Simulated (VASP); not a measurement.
A run of VASP 6.6.1 is set up as follows.

The input INCAR:

```
SYSTEM = MgO
  ALGO = Normal
  EDIFF = 1E-8
  ENCUT = 600
  GGA = PE
  IBRION = 6
  ISIF = 3
  ISMEAR = 0
  LASPH = .TRUE.
  LCHARG = .FALSE.
  LREAL = .FALSE.
  LWAVE = .FALSE.
  NBANDS = 11
  NELM = 80
  NFREE = 2
  NSW = 1
  POTIM = 0.015
  PREC = Accurate
  SIGMA = 0.01
```

File KPOINTS:

```
k-points
0
G
  12 12 12
  0 0 0
```

Contents of POSCAR:

```
MgO
1.0
    0.0000000000      2.1269016781      2.1269016781
    2.1269016781      0.0000000000      2.1269016781
    2.1269016781      2.1269016781      0.0000000000
Mg O
1 1
Direct
    0.5000000000      0.5000000000      0.5000000000
    0.0000000000      0.0000000000      0.0000000000
```

Potentials or basis: VASP PAW PBE potentials, release 64 (Mg, O).

The run is started by

```sh
$ cat potpaw_PBE.64/Mg/POTCAR potpaw_PBE.64/O/POTCAR > POTCAR
$ mpirun -np 1 vasp_std > vasp.out
```

(1) What does it give for the elastic constants C11, C12, C44?

(2) Estimate the Voigt bulk modulus.

(3) What does it give for the highest phonon frequency at Γ, LO-TO splitting left out?

Results:

(1) 266, 89, 142 GPa.

(2) 148 GPa.

On the elastic constants: the cell is under a tension of 0.97 GPa (a pressure of −0.97 GPa), the mean of the first three numbers on the first "in kB" line of OUTCAR. With IBRION = 6, VASP's tables follow a convention in which the nine constants of the upper-left block (C11, C12, …, C33) lack the cell's pressure, while stability, moduli and sound speeds follow from the slopes of stress against strain, which include it. So 0.97 GPa was taken from those nine, and the others, such as C44, are unchanged. That makes C11 266 GPa in place of 267, and the Voigt bulk modulus 148 GPa in place of 149.

(3) 368 cm⁻¹.

Run time: the PBE elastic-constant run behind this (2 atoms in its input) took 12 min on one MPI rank of Intel Xeon Platinum 8259CL (Skylake/Cascade Lake). The host was shared with other jobs, which can slow a run.
